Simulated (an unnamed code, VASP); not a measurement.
Ge2Sb2Te5: VASP beside the unnamed code

File INCAR:

```
PREC = Accurate ; ENCUT = 520
EDIFF = 1E-7 ; ISMEAR = 0
SIGMA = 0.03 ; LREAL = F
LASPH = T ; NELM = 100
ALGO = Normal ; ISIF = 2
LWAVE = F ; LCHARG = T
GGA = PE ; LELF = T
LVHAR = T ; NBANDS = 44
```

The input KPOINTS:

```
regular mesh
0
Gamma
  12 12 2
```

Contents of POSCAR:

```
Ge2Sb2Te5
1.0
    4.6483901573      0.0000000000      0.0000000000
   -2.3241950786      4.0256239629      0.0000000000
    0.0000000000      0.0000000000     16.4362427571
Ge Sb Te
2 2 5
Direct
    0.0000000000      0.0000000000      0.3314713560
    0.0000000000      0.0000000000      0.6685286440
    0.3333333333      0.6666666667      0.1121550832
    0.6666666667      0.3333333333      0.8878449168
    0.0000000000      0.0000000000      0.0000000000
    0.3333333333      0.6666666667      0.7913602895
    0.6666666667      0.3333333333      0.2086397105
    0.3333333333      0.6666666667      0.4097504733
    0.6666666667      0.3333333333      0.5902495267
```

Input for the unnamed code:

```yaml
crystal:
  lattice:
    - [4.6483901573, 0.0, 0.0]
    - [-2.3241950786, 4.0256239629, 0.0]
    - [0.0, 0.0, 16.4362427571]
  atoms:
    - { symbol: Ge, position: [0.0, 0.0, 0.331471356] }
    - { symbol: Ge, position: [0.0, 0.0, 0.668528644] }
    - { symbol: Sb, position: [0.3333333333, 0.6666666667, 0.1121550832] }
    - { symbol: Sb, position: [0.6666666667, 0.3333333333, 0.8878449168] }
    - { symbol: Te, position: [0.0, 0.0, 0.0] }
    - { symbol: Te, position: [0.3333333333, 0.6666666667, 0.7913602895] }
    - { symbol: Te, position: [0.6666666667, 0.3333333333, 0.2086397105] }
    - { symbol: Te, position: [0.3333333333, 0.6666666667, 0.4097504733] }
    - { symbol: Te, position: [0.6666666667, 0.3333333333, 0.5902495267] }
basis:
  ecutwfc: 420
kpoints:
  mp_grid: { grid: [12, 12, 2] }
hamiltonian:
  xc: pbe
  pseudopotentials: { kind: paw, paw: { folder: soft_1 } }
scf:
  occupations: { method: gaussian, width: 0.03 }
output:
  forces: true
  stress: true
  eigenvalues: true
```

Alike in both runs: task single point; functional PBE; k mesh 12 × 12 × 2; occupations gaussian, width 0.03 eV; no spin polarisation.

|  | VASP | unnamed code |
| --- | --- | --- |
| version | VASP 6.6.1 | unnamed code |
| potentials or method | VASP PAW PBE potentials, release 64 (Ge_d, Sb, Te) | scalar-relativistic, plane waves, PAW |
| plane-wave cutoff (eV) | 520 | 420 |
| valence electrons in the cell | 68 | 138 |

The unnamed code gave:

| Item | Value |
| --- | --- |
| gap on the k mesh at the Fermi level (eV) | 0.04 |
| least direct gap on the mesh (eV) | 0.12 |
| pressure (GPa) | -3.3 |
| traceless stress, the component that is largest in VASP (GPa) | 3.15 |
| rms of the force components (eV/Å) | 0.066 |

Q: Which values does VASP return?

A: gap on the k mesh at the Fermi level (eV): 0.04; least direct gap on the mesh (eV): 0.12; pressure (GPa): -3.3; traceless stress, the component that is largest in VASP (GPa): 3.14; rms of the force components (eV/Å): 0.064.

Atom by atom the forces differ by 0.003 eV/Å (rms over components). With one functional, cell and mesh, what is left measures potentials, basis and numerics. VASP's potentials hold 68 valence electrons a cell and the unnamed code's 138, so a difference there can come from the potentials and not from the codes.

Spin-orbit coupling is off throughout.

Run times:

|  | VASP | unnamed code |
| --- | --- | --- |
| wall time | not given | 50 s |
| run on | 1 core | 2 threads |
| processor | Intel Xeon 8259CL | Arm Neoverse N1 |
| launch command | `mpirun -np 1 vasp_std > vasp.out` | `dft run input.yaml --threads 2 --pin off --max-ram 4096MiB --backend cpu --events-out ev --progress --plain --runs-dir out` |

Each time is that of a single run on a shared host, so it is rough. A time includes anything else that the run computed. The unnamed code was a development build. These times show the scale of the cost.
